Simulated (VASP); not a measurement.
Set up this calculation in VASP 6.6.1, as the native input.

* Task: single point
* Functional: PBE
* Potentials or basis: VASP PAW PBE potentials, release 64 (Li_sv, Nb_sv, O)
* Cutoff: 520 eV
* k mesh: 6 × 6 × 6
* Occupations: gaussian, width 0.02 eV
* Spin: non-collinear spin, zero start, spin-orbit coupling
* Dipole correction: no
* Further INCAR settings: ALGO = Normal; EDIFF = 1e-06; NBANDS = 88

The structure of LiNbO3 lies in POSCAR:

```
LiNbO3
1.0
    2.5947505979      1.4980799562      4.6714899528
   -2.5947505979      1.4980799562      4.6714899528
    0.0000000000     -2.9961599123      4.6714899528
Li Nb O
2 2 6
Direct
    0.2816011198      0.2816011198      0.2816011198
    0.7816011198      0.7816011198      0.7816011198
    0.0004547361      0.0004547361      0.0004547361
    0.5004547361      0.5004547361      0.5004547361
    0.1104440279      0.3581697208      0.7211453954
    0.7211453954      0.1104440279      0.3581697208
    0.3581697208      0.7211453954      0.1104440279
    0.2211453954      0.8581697208      0.6104440279
    0.8581697208      0.6104440279      0.2211453954
    0.6104440279      0.2211453954      0.8581697208
```

These files were run (other wordings do the same):

INCAR

```
SYSTEM = LiNbO3
PREC = Accurate
ENCUT = 520
EDIFF = 1E-6
ISMEAR = 0
SIGMA = 0.02
LREAL = .FALSE.
LASPH = .TRUE.
NELM = 150
ALGO = Normal
ISIF = 2
LWAVE = .FALSE.
LCHARG = .FALSE.
MAGMOM = 0 0 0 0 0 0 0 0 0 0 0 0 0 0 0 0 0 0 0 0 0 0 0 0 0 0 0 0 0 0
LORBIT = 11
LSORBIT = .TRUE.
GGA_COMPAT = .FALSE.
LORBMOM = .TRUE.
LMAXMIX = 4
GGA = PE
NBANDS = 88
KPAR = 2
```

KPOINTS

```
Automatic mesh
0
G
  6 6 6
  0 0 0
```

Potentials or basis: VASP PAW PBE potentials, release 64 (Li_sv, Nb_sv, O).

Launch:

```bash
$ cat potpaw_PBE.64/Li_sv/POTCAR potpaw_PBE.64/Nb_sv/POTCAR potpaw_PBE.64/O/POTCAR > POTCAR
$ mpirun -np 2 vasp_ncl > vasp.out
```

Results of the run:

```json
{"Largest force": "0.018 eV/Å", "Net moment": "0.00 μB per cell", "Valence electrons inside the program's atomic spheres": "Li 2.06; Nb 10.44; O 5.07"}
```

Run time: 11 min on 2 MPI ranks on Intel(R) Xeon(R) 6975P-C (Granite Rapids), with other jobs on the host, peak memory 1 GiB a rank.
